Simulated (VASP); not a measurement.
A run of VASP 6.6.1 is set up as follows.

Contents of INCAR:

```
ALGO = Normal
EDIFF = 1E-6
ENCUT = 500
GGA = PE
GGA_COMPAT = F
ISIF = 2
ISMEAR = 0
LASPH = T
LCHARG = F
LREAL = F
LWAVE = F
NBANDS = 18
NELM = 120
PREC = Accurate
SIGMA = 0.1
```

KPOINTS

```
k-points
0
Gamma
  12 12 6
```

The input POSCAR:

```
Al3P2
1.0
    3.4303295987      0.0000000000      0.0000000000
    0.0000000000      3.4303295987      0.0000000000
    0.0000000000      0.0000000000      7.2464659989
Al P
3 2
Direct
    0.5000000000      0.5000000000      0.0000000000
    0.0000000000      0.0000000000      0.2118708538
    0.0000000000      0.0000000000      0.7881291462
    0.0000000000      0.5000000000      0.5000000000
    0.5000000000      0.0000000000      0.5000000000
```

Potentials or basis: VASP PAW PBE potentials, release 64 (Al, P).

Launch:

```console
$ cat potpaw_PBE.64/Al/POTCAR potpaw_PBE.64/P/POTCAR > POTCAR
$ mpirun -np 1 vasp_std > vasp.out
```

What does it give for the band gap on the k mesh?

Zero (an odd number of electrons rules out a gap without spin polarisation).

What does it give for the pressure?

-0.1 GPa.

Forces on the atoms (eV/Å):
```
Al   0.000  0.000  0.000
Al   0.000  0.000  0.005
Al   0.000  0.000 -0.005
P    0.000  0.000  0.000
P    0.000  0.000  0.000
```

Cost: the PBE single point behind this (5 atoms in its input) took 3.6 min of wall time on one MPI rank of Intel Xeon (Emerald Rapids). The host was shared with other jobs.
